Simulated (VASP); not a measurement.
A run of VASP 6.6.1 is set up as follows.

File INCAR:

```
SYSTEM = ZrC
PREC = Accurate
ENCUT = 520
EDIFF = 1E-6
ISMEAR = 0
SIGMA = 0.15
LREAL = .False.
LASPH = .True.
NELM = 100
ALGO = Normal
ISIF = 2
LWAVE = .False.
LCHARG = .False.
GGA = PE
NBANDS = 15
```

File KPOINTS:

```
regular mesh
0
Gamma
  18 18 18
  0 0 0
```

The input POSCAR:

```
ZrC
1.0
    0.0000000000      2.4207163000      2.3149568500
    2.4207163000      0.0000000000      2.3149568500
    2.4207163000      2.4207163000      0.0000000000
Zr C
1 1
Direct
    0.5000000000      0.5000000000      0.5000000000
    0.0000000000      0.0000000000      0.0000000000
```

Potentials or basis: VASP PAW PBE potentials, release 64 (Zr_sv, C).

Run with:

```bash
$ cat potpaw_PBE.64/Zr_sv/POTCAR potpaw_PBE.64/C/POTCAR > POTCAR
$ mpirun -np 1 vasp_std > vasp.out
```

Q: What does it give for the pressure?

A: -6.9 GPa.

Q: Predict the band gap on the k mesh.

A: Zero (bands 8 and 9 overlap by 1.56 eV).

Stress tensor (GPa, compression positive):
```
-11.71   0.00   0.00
  0.00 -11.71   0.00
  0.00   0.00   2.57
```

Caveat: the cell differs from its parent crystal (strain +0.030 along x and y, -0.015 along z); the stress differs along the axes, from -12 to 3 GPa.

Cost: the PBE single point behind this (2 atoms in its input) took 84 s of wall time on one MPI rank of Intel Xeon 6975P-C (Granite Rapids). The host was shared, so the time is rough.
